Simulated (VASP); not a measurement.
# RuSe (P-6m2) in VASP: notebook

Runs on RuSe. Level: PBEsol. Tasks: single point.

Everything below comes from runs of VASP 6.6.1. Logs are shortened: lines on timing, memory, paths and dates and some standing lists are left out, and cuts for length are marked.

### 1 The cell of the first run

Symmetry: P-6m2, No. 187, hexagonal system. Conventional cell: a = 3.542 Å, b = 3.542 Å, c = 3.457 Å, α = 90.00°, β = 90.00°, γ = 120.00°. Ru (site symmetry -6m2) has 6 Se at 2.68 Å and 8 Ru at 3.46 to 3.54 Å within 3.6 Å. Se (site symmetry -6m2) has 6 Ru at 2.68 Å and 8 Se at 3.46 to 3.54 Å within 3.6 Å.

### 2 Single point, PBEsol, collinear spin, ferromagnetic start

INCAR

```
PREC = Accurate
ENCUT = 500
EDIFF = 1E-6
ISMEAR = 0
SIGMA = 0.05
LREAL = False
LASPH = True
NELM = 200
ALGO = Normal
ISIF = 2
LWAVE = False
LCHARG = False
ISPIN = 2
MAGMOM = 2 0
LORBIT = 11
NUPDOWN = 2.0
LMAXMIX = 4
GGA = PS
NBANDS = 21
GGA_COMPAT = False
```

KPOINTS

```
Automatic mesh
0
Gamma
  6 6 6
```

POSCAR

```
RuSe
1.0
    3.5420773600      0.0000000000      0.0000000000
   -1.7710386800      3.0675289800      0.0000000000
    0.0000000000      0.0000000000      3.4568920200
Ru Se
1 1
Direct
    0.0000000000      0.0000000000      0.0000000000
    0.6666666667      0.3333333333      0.5000000000
```

Potentials or basis: VASP PAW PBE potentials, release 64 (Ru_pv, Se).

On the command line:

```
$ cat potpaw_PBE.64/Ru_pv/POTCAR potpaw_PBE.64/Se/POTCAR > POTCAR
$ mpirun -np 1 vasp_std > vasp.out
```

OUTCAR:

```text
PREC = Accurate
   ENCUT = 500
   EDIFF = 1E-6
   ISMEAR = 0
   LREAL = False
   LASPH = True
   NELM = 200
   ISIF = 2
   ISPIN = 2
   LORBIT = 11
   NUPDOWN = 2.0
   GGA = PS

 ion  position               nearest neighbor table
   1  0.000  0.000  0.000-   2 2.68   2 2.68   2 2.68   2 2.68   2 2.68   2 2.68
   2  0.667  0.333  0.500-   1 2.68   1 2.68   1 2.68   1 2.68   1 2.68   1 2.68

  LATTYP: Found a hexagonal cell.
 ALAT       =     3.5420773600
 C/A-ratio  =     0.9759504575

  Lattice vectors:

 A1 = (   3.5420773600,   0.0000000000,   0.0000000000)
 A2 = (  -1.7710386800,   3.0675289800,   0.0000000000)
 A3 = (   0.0000000000,   0.0000000000,   3.4568920200)

Analysis of symmetry for initial positions (statically):
=====================================================================
 Subroutine PRICEL returns:
 Original cell was already a primitive cell.

 Routine SETGRP: Setting up the symmetry group for a
 hexagonal supercell.

 Subroutine GETGRP returns: Found 12 space group operations
 (whereof 12 operations were pure point group operations)
 out of a pool of 24 trial point group operations.

The static configuration has the point symmetry D_3h.

Analysis of symmetry for dynamics (positions and initial velocities):
=====================================================================
 Subroutine PRICEL returns:
 Original cell was already a primitive cell.

 Routine SETGRP: Setting up the symmetry group for a
 hexagonal supercell.

 Subroutine GETGRP returns: Found 12 space group operations
 (whereof 12 operations were pure point group operations)
 out of a pool of 24 trial point group operations.

The dynamic configuration has the point symmetry D_3h.

Analysis of structural, dynamic, and magnetic symmetry:
=====================================================================
 Subroutine PRICEL returns:
 Original cell was already a primitive cell.

 Routine SETGRP: Setting up the symmetry group for a
 hexagonal supercell.

 Subroutine GETGRP returns: Found 12 space group operations
 (whereof 12 operations were pure point group operations)
 out of a pool of 24 trial point group operations.

The overall configuration has the point symmetry D_3h.

 Subroutine INISYM returns: Found 12 space group operations
 (whereof 12 operations are pure point group operations),
 and found     1 'primitive' translations

----------------------------------------------------------------------------------------

                                     Primitive cell

  volume of cell :      37.5606

  direct lattice vectors                    reciprocal lattice vectors
     3.542077360  0.000000000  0.000000000     0.282320203  0.162997645  0.000000000
    -1.771038680  3.067528980  0.000000000     0.000000000  0.325995290  0.000000000
     0.000000000  0.000000000  3.456892020     0.000000000  0.000000000  0.289277187

  length of vectors
     3.542077360  3.542077364  3.456892020     0.325995291  0.325995290  0.289277187

  position of ions in fractional coordinates (direct lattice)
     0.000000000  0.000000000  0.000000000
     0.666666667  0.333333333  0.500000000

  ion indices of the primitive-cell ions
   primitive index   ion index
                 1           1
                 2           2

----------------------------------------------------------------------------------------

 KPOINTS: Automatic mesh

Automatic generation of k-mesh.
 Grid dimensions read from file:
 generate k-points for:    6    6    6

 Generating k-lattice:

  Cartesian coordinates                     Fractional coordinates (reciprocal lattice)
     0.047053367  0.027166274  0.000000000     0.166666667 -0.000000000  0.000000000
     0.000000000  0.054332548  0.000000000     0.000000000  0.166666667  0.000000000
     0.000000000  0.000000000  0.048212865     0.000000000  0.000000000  0.166666667

  Length of vectors
     0.054332548  0.054332548  0.048212865

  Shift w.r.t. Gamma in fractional coordinates (k-lattice)
     0.000000000  0.000000000  0.000000000

 Subroutine IBZKPT returns following result:
 ===========================================

 Found     28 irreducible k-points:

 Following reciprocal coordinates:
            Coordinates               Weight
  0.000000  0.000000  0.000000      1.000000
  0.166667 -0.000000  0.000000      6.000000
  0.333333 -0.000000  0.000000      6.000000
  0.500000 -0.000000  0.000000      3.000000
  0.166667  0.166667  0.000000      6.000000
  0.333333  0.166667  0.000000     12.000000
[... 16 lines left out ...]
  0.166667 -0.000000  0.500000      6.000000
  0.333333 -0.000000  0.500000      6.000000
 [... further k-points ...]
   k-points           NKPTS =     28   k-points in BZ     NKDIM =     28   number of bands    NBANDS=     21
   number of dos      NEDOS =    301   number of ions     NIONS =      2
   total plane-waves  NPLWV =  21952
   dimension x,y,z NGX =    28 NGY =   28 NGZ =   28
   dimension x,y,z NGXF=    56 NGYF=   56 NGZF=   56
   ions per type =               1   1
   NGX,Y,Z   is equivalent  to a cutoff of  13.14, 13.14, 13.47 a.u.
   NGXF,Y,Z  is equivalent  to a cutoff of  26.28, 26.28, 26.93 a.u.
 SYSTEM =  unknown system
   PREC   = accura    normal or accurate (medium, high low for compatibility)
   ISTART =      0    job   : 0-new  1-cont  2-samecut
   ICHARG =      2    charge: 1-file 2-atom 10-const
   ISPIN  =      2    spin polarized calculation?
   LNONCOLLINEAR =      F non collinear calculations
   LSORBIT =      F    spin-orbit coupling
   LASPH  =      T    aspherical Exc in radial PAW
   ENCUT  =  500.0 eV  36.75 Ry    6.06 a.u.   6.46  6.46  6.30*2*pi/ulx,y,z
   NELM   =    200;   NELMIN=  2; NELMDL= -5     # of ELM steps
   EDIFF  = 0.1E-05   stopping-criterion for ELM
   LREAL  =      F    real-space projection
   EDIFFG = 0.1E-04   stopping-criterion for IOM
   NSW    =      0    number of steps for IOM
   IBRION =     -1    ionic relax: 0-MD 1-quasi-New 2-CG
   NFREE  =      0    steps in history (QN), initial steepest desc. (CG)
   ISIF   =      2    stress and relaxation
   ISYM   =      2    0-nonsym 1-usesym 2-fastsym
   POTIM  = 0.5000    time-step for ionic-motion
   TEBEG  =    0.0;   TEEND  =   0.0 temperature during run
   PSTRESS=    0.0 pullay stress
   NELECT =      20.0000    total number of electrons
   NUPDOWN=       2.0000    fix difference up-down
   EMIN   =  10.00;   EMAX   =-10.00  energy-range for DOS
   EFERMI =   0.00;   METHOD = LEGACY
   ISMEAR =     0;   SIGMA  =   0.05  broadening in eV -4-tet -1-fermi 0-gaus
   EFERMI_NEDOS =   21; number of points for ismear=-14 and -15
   IALGO  =     38    algorithm
   IMIX   =      4    mixing-type and parameters
     AMIX     =   0.40;   BMIX     =  1.00
     AMIX_MAG =   1.60;   BMIX_MAG =  1.00
  volume/ion in A,a.u.               =      18.78       126.74
  Fermi-wavevector in a.u.,A,eV,Ry     =   1.326908  2.507492 23.955554  1.760684
  Thomas-Fermi vector in A             =   2.456259
   LORBIT       =     11    0 simple, 1 ext, 2 COOP (PROOUT), +10 PAW based schemes
   GGA     = PS    functional components
   LHFCALC =     F    Hartree Fock is set to
   AEXX    =    0.0000 exact exchange contribution
   IVDW    =     0    specifies the selected vdW correction
   LEPSILON=     F    determine dielectric tensor
   LRPA    =     F    only Hartree local field effects (RPA)
 spin polarized calculation
 Gauss-broadening in eV      SIGMA  =   0.05
  energy-cutoff  :      500.00
  volume of cell :       37.56
 maximum number of plane-waves:       984
 NGX is ok and might be reduce to    28

 number of electron      19.9999999 magnetization       2.0000000

 Free energy of the ion-electron system (eV)
  ---------------------------------------------------
  ext. energy  EPLUGINS =         0.00000000
  ---------------------------------------------------
  free energy    TOTEN  =       -12.88668662 eV

  energy without entropy =      -12.88478750  energy(sigma->0) =      -12.88573706

 E-fermi :   7.2870     XC(G=0): -11.5539

 val. band max:        7.6664706363   @ k =   0.3333  -0.0000   0.1667
 cond. band min:       7.3037814011   @ k =   0.3333  -0.0000   0.3333
 fundamental gap:     -0.3626892351
 Fermi energy:         7.7381895238

 spin component 1

 k-point     1 :       0.0000    0.0000    0.0000
  band No.  band energies     occupation
      1     -35.8980      1.00000
      2     -35.6623      1.00000
      3     -35.6623      1.00000
      4      -7.7753      1.00000
      5       3.5678      1.00000
      6       3.5678      1.00000
[... 13 lines left out ...]
     20      21.7733      0.00000
     21      21.9656      0.00000
[... 529 lines left out ...]
 k-point    24 :       0.3333   -0.0000    0.5000
  band No.  band energies     occupation
      1     -35.9345      1.00000
      2     -35.6895      1.00000
      3     -35.6663      1.00000
      4      -6.2524      1.00000
      5       1.0662      1.00000
      6       2.3168      1.00000
[... 13 lines left out ...]
     20      24.7757      0.00000
     21      25.2066      0.00000

 [... further k-points ...]

 spin component 2

 k-point     1 :       0.0000    0.0000    0.0000
  band No.  band energies     occupation
      1     -34.5604      1.00000
      2     -34.4276      1.00000
      3     -34.4276      1.00000
      4      -7.5787      1.00000
      5       4.2261      1.00000
      6       4.2261      1.00000
[... 13 lines left out ...]
     20      21.9831      0.00000
     21      22.2964      0.00000
[... 529 lines left out ...]
 k-point    24 :       0.3333   -0.0000    0.5000
  band No.  band energies     occupation
      1     -34.5987      1.00000
      2     -34.4564      1.00000
      3     -34.4317      1.00000
      4      -6.0575      1.00000
      5       1.3687      1.00000
      6       2.6693      1.00000
[... 13 lines left out ...]
     20      25.0874      0.00000
     21      25.4121      0.00000

 [... further k-points ...]

------------------------ aborting loop because EDIFF is reached ----------------------------------------

  FORCE on cell =-STRESS in cart. coord.  units (eV):
  Direction    XX          YY          ZZ          XY          YZ          ZX
  --------------------------------------------------------------------------------------
  -------------------------------------------------------------------------------------
  Total       -2.7620823     -2.7620824     -3.6621973     -0.0000000      0.0000000      0.0000000
  in kB     -117.8188215   -117.8188218   -156.2139419     -0.0000000      0.0000000      0.0000000
  external PRESSURE =    -130.6171951 kB  Pullay stress =       0.0000000 kB

 VOLUME and BASIS-vectors are now :
 -----------------------------------------------------------------------------
  energy-cutoff  :      500.00
  volume of cell :       37.56
      direct lattice vectors                 reciprocal lattice vectors
     3.542077360  0.000000000  0.000000000     0.282320203  0.162997645  0.000000000
    -1.771038680  3.067528980  0.000000000     0.000000000  0.325995290  0.000000000
     0.000000000  0.000000000  3.456892020     0.000000000  0.000000000  0.289277187

 POSITION                                       TOTAL-FORCE (eV/Angst)
 -----------------------------------------------------------------------------------
      0.00000      0.00000      0.00000        -0.000000      0.000000      0.000000
      1.77104      1.02251      1.72845         0.000000      0.000000      0.000000
 -----------------------------------------------------------------------------------
    total drift:                               -0.000000     -0.000000      0.000000

  FREE ENERGIE OF THE ION-ELECTRON SYSTEM (eV)
  ---------------------------------------------------
  free  energy   TOTEN  =       -12.8866866177 eV

  energy  without entropy=      -12.8847875018  energy(sigma->0) =      -12.88573706

 total charge

# of ion       s       p       d       tot
------------------------------------------
    1        0.230   6.137   5.998  12.366
    2        1.473   2.200   0.087   3.760
--------------------------------------------------
tot          1.703   8.337   6.085  16.126

 magnetization (x)

# of ion       s       p       d       tot
------------------------------------------
    1        0.028   0.019   1.663   1.710
    2        0.045   0.082   0.004   0.131
--------------------------------------------------
tot          0.073   0.101   1.667   1.841
```

It took 51 s on 1 thread of Intel Xeon 8481C, shared host; peak memory 0.19 GiB.

Results:

| Item | Value |
| --- | --- |
| Free energy | -12.8867 eV |
| Pressure | -13.1 GPa |
| Net moment | 2.00 μB per cell |
| Site moments | Ru +1.71; Se +0.13 μB |
| Valence electrons inside the program's atomic spheres | Ru 12.37; Se 3.76 |

Caveat: the cell stands under tension; the PAW data sets were made with another functional, which shifts forces and pressure a little; the total moment is fixed, so each spin has its own Fermi level and the state may be an excited one.

### 3 Single point, PBEsol, collinear spin, zero start

Changes to INCAR since step 2:

```diff
@@ -11,9 +11,11 @@
 LWAVE = False
-LCHARG = False
+LCHARG = True
 ISPIN = 2
-MAGMOM = 2 0
+MAGMOM = 0 0
 LORBIT = 11
-NUPDOWN = 2.0
+NUPDOWN = 0.0
 LMAXMIX = 4
 GGA = PS
+LELF = True
+LVHAR = True
 NBANDS = 21
```

KPOINTS is that of step 2.

POSCAR is that of step 2.

Potentials or basis: VASP PAW PBE potentials, release 64 (Ru_pv, Se).

On the command line:

```
$ cat potpaw_PBE.64/Ru_pv/POTCAR potpaw_PBE.64/Se/POTCAR > POTCAR
$ mpirun -np 1 vasp_std > vasp.out
```

OUTCAR:

```text
PREC = Accurate
   ENCUT = 500
   EDIFF = 1E-6
   ISMEAR = 0
   LREAL = False
   LASPH = True
   NELM = 200
   ISIF = 2
   ISPIN = 2
   LORBIT = 11
   NUPDOWN = 0.0
   GGA = PS

 ion  position               nearest neighbor table
   1  0.000  0.000  0.000-   2 2.68   2 2.68   2 2.68   2 2.68   2 2.68   2 2.68
   2  0.667  0.333  0.500-   1 2.68   1 2.68   1 2.68   1 2.68   1 2.68   1 2.68

  LATTYP: Found a hexagonal cell.
 ALAT       =     3.5420773600
 C/A-ratio  =     0.9759504575

  Lattice vectors:

 A1 = (   3.5420773600,   0.0000000000,   0.0000000000)
 A2 = (  -1.7710386800,   3.0675289800,   0.0000000000)
 A3 = (   0.0000000000,   0.0000000000,   3.4568920200)

Analysis of symmetry for initial positions (statically):
=====================================================================
 Subroutine PRICEL returns:
 Original cell was already a primitive cell.

 Routine SETGRP: Setting up the symmetry group for a
[... 778 lines left out ...]
      3     -34.8133      1.00000
      4      -7.8083      1.00000
      5       3.9246      1.00000
      6       3.9246      1.00000
[... 565 lines left out ...]
     20      24.9378      0.00000
     21      25.2510      0.00000

 [... further k-points ...]

------------------------ aborting loop because EDIFF is reached ----------------------------------------

  FORCE on cell =-STRESS in cart. coord.  units (eV):
  Direction    XX          YY          ZZ          XY          YZ          ZX
  --------------------------------------------------------------------------------------
  -------------------------------------------------------------------------------------
  Total       -3.8408885     -3.8408885     -4.9204025      0.0000000     -0.0000000      0.0000000
  in kB     -163.8361551   -163.8361555   -209.8836845      0.0000000     -0.0000000      0.0000000
  external PRESSURE =    -179.1853317 kB  Pullay stress =       0.0000000 kB

 VOLUME and BASIS-vectors are now :
 -----------------------------------------------------------------------------
  energy-cutoff  :      500.00
  volume of cell :       37.56
      direct lattice vectors                 reciprocal lattice vectors
     3.542077360  0.000000000  0.000000000     0.282320203  0.162997645  0.000000000
    -1.771038680  3.067528980  0.000000000     0.000000000  0.325995290  0.000000000
     0.000000000  0.000000000  3.456892020     0.000000000  0.000000000  0.289277187

 POSITION                                       TOTAL-FORCE (eV/Angst)
 -----------------------------------------------------------------------------------
      0.00000      0.00000      0.00000         0.000000     -0.000000      0.000000
      1.77104      1.02251      1.72845        -0.000000      0.000000      0.000000
 -----------------------------------------------------------------------------------
    total drift:                               -0.000000     -0.000000      0.000000

  FREE ENERGIE OF THE ION-ELECTRON SYSTEM (eV)
  ---------------------------------------------------
  free  energy   TOTEN  =       -12.9689873721 eV

  energy  without entropy=      -12.9619111866  energy(sigma->0) =      -12.96544928

 total charge

# of ion       s       p       d       tot
------------------------------------------
    1        0.220   6.123   6.079  12.421
    2        1.470   2.167   0.090   3.727
--------------------------------------------------
tot          1.690   8.289   6.169  16.148

 magnetization (x)

# of ion       s       p       d       tot
------------------------------------------
    1        0.000   0.000   0.000   0.000
    2        0.000   0.000  -0.000   0.000
--------------------------------------------------
tot          0.000   0.000   0.000   0.000
```

stdout:

```text
POSCAR found type information on POSCAR RuSe
 POSCAR found :  2 types and       2 ions
 scaLAPACK will be used
 -----------------------------------------------------------------------------
|                                                                             |
|                                                                             |
|     You enforced a specific xc type in the INCAR file but a different       |
|     I HOPE YOU KNOW WHAT YOU ARE DOING!                                     |
|                                                                             |
 -----------------------------------------------------------------------------

 LDA part: xc-table for (Slater+PW92), standard interpolation
 POSCAR, INCAR and KPOINTS ok, starting setup
 FFT: planning ... GRIDC
 FFT: planning ... GRID_SOFT
 FFT: planning ... GRID
 WAVECAR not read
 entering main loop
```

Run time: 49 s. Hardware: 1 thread of Intel Xeon (Emerald Rapids), shared host; peak memory 0.19 GiB.

What came out:

```
Free energy                                           : -12.9690 eV
Pressure                                              : -17.9 GPa
Net moment                                            : 0.00 μB per cell
Valence electrons inside the program's atomic spheres : Ru 12.42; Se 3.73
```

Caveat: the cell stands under tension; the PAW data sets were made with another functional, which shifts forces and pressure a little; the total moment is fixed, so each spin has its own Fermi level.
